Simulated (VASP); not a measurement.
# MoS2 (P6_3/mmc) in VASP: a series of runs, part 2 of 2

VASP 6.6.1.

### Step 3. Single point, r2SCAN+D3(BJ)

POSCAR

```
MoS2
1.0
    3.0735493679      0.0000000000      0.0000000000
   -1.5367746840      2.6617718324      0.0000000000
    0.0000000000      0.0000000000     11.2716253179
Mo S
2 4
Direct
    0.3333333333      0.6666666667      0.2500000000
    0.6666666667      0.3333333333      0.7500000000
    0.3333333333      0.6666666667      0.6116900218
    0.6666666667      0.3333333333      0.1116900218
    0.3333333333      0.6666666667      0.8883099782
    0.6666666667      0.3333333333      0.3883099782
```

INCAR.step1

```
PREC = Accurate ; ENCUT = 520
ISMEAR = 0 ; SIGMA = 0.1
LREAL = F ; LASPH = T
NELM = 100 ; NBANDS = 35
GGA = PE ; ALGO = Normal
EDIFF = 1E-4 ; LWAVE = T
LCHARG = F
```

INCAR.step2

```
PREC = Accurate ; ENCUT = 520
EDIFF = 1E-6 ; ISMEAR = 0
SIGMA = 0.1 ; LREAL = F
LASPH = T ; NELM = 100
ALGO = Normal ; ISIF = 2
LWAVE = F ; LCHARG = F
METAGGA = R2SCAN ; LMIXTAU = T
IVDW = 12 ; VDW_S6 = 1.0
VDW_S8 = 0.78981345 ; VDW_A1 = 0.49484001
VDW_A2 = 5.73083694 ; NBANDS = 35
ISTART = 1
```

KPOINTS

```
Automatic mesh
0
Gamma
  9 9 2
```

Potentials or basis: VASP PAW PBE potentials, release 64 (Mo_sv, S).

Command:

```
> cat potpaw_PBE.64/Mo_sv/POTCAR potpaw_PBE.64/S/POTCAR > POTCAR
> cp INCAR.step1 INCAR
> mpirun -np 1 vasp_std > vasp.out
> cp INCAR.step2 INCAR
> mpirun -np 1 vasp_std > vasp.out
```

OUTCAR:

```text
PREC = Accurate
   ENCUT = 520
   EDIFF = 1E-6
   ISMEAR = 0
   LREAL = F
   LASPH = T
   NELM = 100
   ISIF = 2
   METAGGA = R2SCAN
   IVDW = 12
   ISTART = 1
 IVDW          = 12

 ion  position               nearest neighbor table
   1  0.333  0.667  0.250-   4 2.36   6 2.36   4 2.36   6 2.36   4 2.36   6 2.36
   2  0.667  0.333  0.750-   3 2.36   5 2.36   3 2.36   5 2.36   3 2.36   5 2.36
   3  0.333  0.667  0.612-   2 2.36   2 2.36   2 2.36
   4  0.667  0.333  0.112-   1 2.36   1 2.36   1 2.36
   5  0.333  0.667  0.888-   2 2.36   2 2.36   2 2.36
   6  0.667  0.333  0.388-   1 2.36   1 2.36   1 2.36

  LATTYP: Found a hexagonal cell.
 ALAT       =     3.0735493679
 C/A-ratio  =     3.6672992585

  Lattice vectors:

 A1 = (   3.0735493679,   0.0000000000,   0.0000000000)
 A2 = (  -1.5367746840,   2.6617718324,   0.0000000000)
 A3 = (   0.0000000000,   0.0000000000,  11.2716253179)

Analysis of symmetry for initial positions (statically):
=====================================================================
 Subroutine PRICEL returns:
 Original cell was already a primitive cell.

 Routine SETGRP: Setting up the symmetry group for a
 hexagonal supercell.

 Subroutine GETGRP returns: Found 24 space group operations
 (whereof 12 operations were pure point group operations)
 out of a pool of 24 trial point group operations.

The static configuration has the point symmetry D_3d.
 The point group associated with its full space group is D_6h.

Analysis of symmetry for dynamics (positions and initial velocities):
=====================================================================
 Subroutine PRICEL returns:
 Original cell was already a primitive cell.

 Routine SETGRP: Setting up the symmetry group for a
 hexagonal supercell.

 Subroutine GETGRP returns: Found 24 space group operations
 (whereof 12 operations were pure point group operations)
 out of a pool of 24 trial point group operations.

The dynamic configuration has the point symmetry D_3d.
 The point group associated with its full space group is D_6h.

 Subroutine INISYM returns: Found 24 space group operations
 (whereof 12 operations are pure point group operations),
 and found     1 'primitive' translations

----------------------------------------------------------------------------------------

                                     Primitive cell

  volume of cell :      92.2141

  direct lattice vectors                    reciprocal lattice vectors
     3.073549368  0.000000000  0.000000000     0.325356739  0.187844801  0.000000000
    -1.536774684  2.661771832  0.000000000     0.000000000  0.375689602  0.000000000
     0.000000000  0.000000000 11.271625318     0.000000000  0.000000000  0.088718350

  length of vectors
     3.073549368  3.073549368 11.271625318     0.375689602  0.375689602  0.088718350

  position of ions in fractional coordinates (direct lattice)
     0.333333333  0.666666667  0.250000000
     0.666666667  0.333333333  0.750000000
     0.333333333  0.666666667  0.611690022
     0.666666667  0.333333333  0.111690022
     0.333333333  0.666666667  0.888309978
     0.666666667  0.333333333  0.388309978

  ion indices of the primitive-cell ions
   primitive index   ion index
                 1           1
                 2           2
                 3           3
                 4           4
                 5           5
[... 22 lines left out ...]

 Subroutine IBZKPT returns following result:
 ===========================================

 Found     24 irreducible k-points:

 Following reciprocal coordinates:
            Coordinates               Weight
  0.000000  0.000000  0.000000      1.000000
  0.111111  0.000000  0.000000      6.000000
  0.222222  0.000000  0.000000      6.000000
  0.333333 -0.000000  0.000000      6.000000
  0.444444  0.000000  0.000000      6.000000
  0.111111  0.111111  0.000000      6.000000
[... 16 lines left out ...]
  0.333333  0.222222  0.500000     12.000000
  0.333333  0.333333  0.500000      2.000000
   k-points           NKPTS =     24   k-points in BZ     NKDIM =     24   number of bands    NBANDS=     35
   number of dos      NEDOS =    301   number of ions     NIONS =      6
   total plane-waves  NPLWV =  48384
   dimension x,y,z NGX =    24 NGY =   24 NGZ =   84
   dimension x,y,z NGXF=    48 NGYF=   48 NGZF=  168
   ions per type =               2   4
   NGX,Y,Z   is equivalent  to a cutoff of  12.98, 12.98, 12.39 a.u.
   NGXF,Y,Z  is equivalent  to a cutoff of  25.96, 25.96, 24.78 a.u.
 SYSTEM =  unknown system
   PREC   = accura    normal or accurate (medium, high low for compatibility)
   ISTART =      1    job   : 0-new  1-cont  2-samecut
   ICHARG =      0    charge: 1-file 2-atom 10-const
   ISPIN  =      1    spin polarized calculation?
   LNONCOLLINEAR =      F non collinear calculations
   LSORBIT =      F    spin-orbit coupling
   LASPH  =      T    aspherical Exc in radial PAW
   ENCUT  =  520.0 eV  38.22 Ry    6.18 a.u.   5.71  5.71 20.96*2*pi/ulx,y,z
   NELM   =    100;   NELMIN=  2; NELMDL=  0     # of ELM steps
   EDIFF  = 0.1E-05   stopping-criterion for ELM
   LREAL  =      F    real-space projection
[... 7 lines left out ...]
   TEBEG  =    0.0;   TEEND  =   0.0 temperature during run
   PSTRESS=    0.0 pullay stress
   NELECT =      52.0000    total number of electrons
   NUPDOWN=      -1.0000    fix difference up-down
   EMIN   =  10.00;   EMAX   =-10.00  energy-range for DOS
   EFERMI =   0.00;   METHOD = LEGACY
   ISMEAR =     0;   SIGMA  =   0.10  broadening in eV -4-tet -1-fermi 0-gaus
   EFERMI_NEDOS =   21; number of points for ismear=-14 and -15
   IALGO  =     38    algorithm
   IMIX   =      4    mixing-type and parameters
     AMIX     =   0.40;   BMIX     =  1.00
     AMIX_MAG =   1.60;   BMIX_MAG =  1.00
  volume/ion in A,a.u.               =      15.37       103.72
  Fermi-wavevector in a.u.,A,eV,Ry     =   1.352519  2.555891 24.889247  1.829308
  Thomas-Fermi vector in A             =   2.479851
   LORBIT       =      0    0 simple, 1 ext, 2 COOP (PROOUT), +10 PAW based schemes
   METAGGA = R2SCAN    functional components
   LHFCALC =     F    Hartree Fock is set to
   AEXX    =    0.0000 exact exchange contribution
   IVDW    =    12    specifies the selected vdW correction
   LEPSILON=     F    determine dielectric tensor
   LRPA    =     F    only Hartree local field effects (RPA)
 non-spin polarized calculation
 Gauss-broadening in eV      SIGMA  =   0.10
  energy-cutoff  :      520.00
  volume of cell :       92.21
 maximum number of plane-waves:      2498
 NGX is ok and might be reduce to    24

 number of electron      52.0000004 magnetization

 Free energy of the ion-electron system (eV)
  ---------------------------------------------------
  ext. energy  EPLUGINS =         0.00000000
  ---------------------------------------------------
  free energy    TOTEN  =       -89.31858535 eV

  energy without entropy =      -89.31858316  energy(sigma->0) =      -89.31858425

 E-fermi :  10.0990     XC(G=0): -12.4889

 val. band max:        9.8574087053   @ k =   0.0000   0.0000   0.0000
 cond. band min:      10.3849359013   @ k =   0.2222   0.1111   0.0000
 fundamental gap:      0.5275271960
 Fermi energy:        10.0990337726

 k-point     1 :       0.0000    0.0000    0.0000
  band No.  band energies     occupation
      1     -53.9043      2.00000
      2     -53.9043      2.00000
      3     -27.4099      2.00000
      4     -27.4092      2.00000
      5     -27.0561      2.00000
      6     -27.0561      2.00000
[... 901 lines left out ...]
     34      14.4134      0.00000
     35      17.0022      0.00000

------------------------ aborting loop because EDIFF is reached ----------------------------------------

 Edisp (eV)   -1.41081

 E8    (eV) :    -0.4417

  FORCE on cell =-STRESS in cart. coord.  units (eV):
  Direction    XX          YY          ZZ          XY          YZ          ZX
  --------------------------------------------------------------------------------------
  -------------------------------------------------------------------------------------
  Total       7.94833     7.94833     7.89333    -0.00000     0.00000     0.00000
  in kB     138.09852   138.09852   137.14293    -0.00000     0.00000     0.00000
  external pressure =      137.78 kB  Pullay stress =        0.00 kB

 VOLUME and BASIS-vectors are now :
 -----------------------------------------------------------------------------
  energy-cutoff  :      520.00
  volume of cell :       92.21
      direct lattice vectors                 reciprocal lattice vectors
     3.073549368  0.000000000  0.000000000     0.325356739  0.187844801  0.000000000
    -1.536774684  2.661771832  0.000000000     0.000000000  0.375689602  0.000000000
     0.000000000  0.000000000 11.271625318     0.000000000  0.000000000  0.088718350

 POSITION                                       TOTAL-FORCE (eV/Angst)
 -----------------------------------------------------------------------------------
     -0.00000      1.77451      2.81791         0.000000     -0.000000      0.000000
      1.53677      0.88726      8.45372         0.000000      0.000000      0.000000
     -0.00000      1.77451      6.89474        -0.000000     -0.000000     -0.003631
      1.53677      0.88726      1.25893         0.000000      0.000000     -0.003631
     -0.00000      1.77451     10.01270        -0.000000     -0.000000      0.003631
      1.53677      0.88726      4.37688         0.000000      0.000000      0.003631
 -----------------------------------------------------------------------------------
    total drift:                                0.000000     -0.000000      0.000000

  FREE ENERGIE OF THE ION-ELECTRON SYSTEM (eV)
  ---------------------------------------------------
  free  energy   TOTEN  =       -90.7293998408 eV

  energy  without entropy=      -90.7293976470  energy(sigma->0) =      -90.72939874
```

Wall time 6.3 min (1 thread of Oxide Virtual Turin-like, shared host); peak memory 0.23 GiB.

Results:

```
Free energy                : -90.7294 eV
Pressure                   : 13.8 GPa
Largest force              : 0.004 eV/Å
Band gap on the k mesh     : 0.53 eV (least direct gap 1.96 eV)
Dispersion energy per atom : -0.235 eV
```

Forces in eV/Å, atoms in the order of the input:
```
Mo   0.000  0.000  0.000
Mo   0.000  0.000  0.000
S    0.000  0.000 -0.004
S    0.000  0.000 -0.004
S    0.000  0.000  0.004
S    0.000  0.000  0.004
```

Caveat: the cell stands under pressure; the PAW data sets were made with another functional, which shifts forces and pressure a little.

### Step 4. Single point, r2SCAN+D3(BJ)

POSCAR

```
MoS2
1.0
    3.0734605866      0.0000000000      0.0000000000
   -1.5367302933      2.6616949456      0.0000000000
    0.0000000000      0.0000000000     11.2688379252
Mo S
2 4
Direct
    0.3333333333      0.6666666667      0.2500000000
    0.6666666667      0.3333333333      0.7500000000
    0.3333333333      0.6666666667      0.6116508023
    0.6666666667      0.3333333333      0.1116508023
    0.3333333333      0.6666666667      0.8883491977
    0.6666666667      0.3333333333      0.3883491977
```

INCAR.step1

```
SYSTEM = MoS2
ALGO = Normal ; EDIFF = 1E-4
ENCUT = 520 ; GGA = PE
ISMEAR = 0 ; LASPH = .True.
LCHARG = .False. ; LREAL = .False.
LWAVE = .True. ; NBANDS = 35
NELM = 80 ; PREC = Accurate
SIGMA = 0.01
```

INCAR.step2

```
SYSTEM = MoS2
ALGO = Normal ; EDIFF = 1E-6
ENCUT = 520 ; ISIF = 2
ISMEAR = 0 ; ISTART = 1
IVDW = 12 ; LASPH = .True.
LCHARG = .False. ; LMIXTAU = .True.
LREAL = .False. ; LWAVE = .False.
METAGGA = R2SCAN ; NBANDS = 35
NELM = 80 ; PREC = Accurate
SIGMA = 0.01 ; VDW_A1 = 0.49484001
VDW_A2 = 5.73083694 ; VDW_S6 = 1.0
VDW_S8 = 0.78981345
```

KPOINTS

```
k-points
0
Gamma
  15 15 4
  0 0 0
```

Command:

```
> cat potpaw_PBE.64/Mo_sv/POTCAR potpaw_PBE.64/S/POTCAR > POTCAR
> cp INCAR.step1 INCAR
> mpirun -np 1 vasp_std > vasp.out
> cp INCAR.step2 INCAR
> mpirun -np 1 vasp_std > vasp.out
```

Run time: 21 min. Hardware: 1 thread of Oxide Virtual Turin-like, shared host; peak memory 0.32 GiB.

Results (log left out):

```
Free energy                : -90.7280 eV
Pressure                   : 13.8 GPa
Band gap on the k mesh     : 0.45 eV (least direct gap 1.96 eV)
Dispersion energy per atom : -0.235 eV
```

Stress tensor (GPa, compression positive):
```
13.82  0.00  0.00
 0.00 13.82  0.00
 0.00  0.00 13.73
```

Levels at points of the mesh, in eV from the valence-band top:
```
           k point  band 23  band 24  band 25  band 26  band 27  band 28  band 29  band 30
(0.00, 0.00, 0.00)    -2.56    -1.92    -0.86     0.00     2.01     2.01     2.03     2.03
(0.00, 0.00, 0.50)    -2.64    -2.64    -0.25    -0.25     2.00     2.00     2.00     2.00
```

Caveat: the cell stands under pressure; the PAW data sets were made with another functional, which shifts forces and pressure a little. A k mesh can miss the band edges.
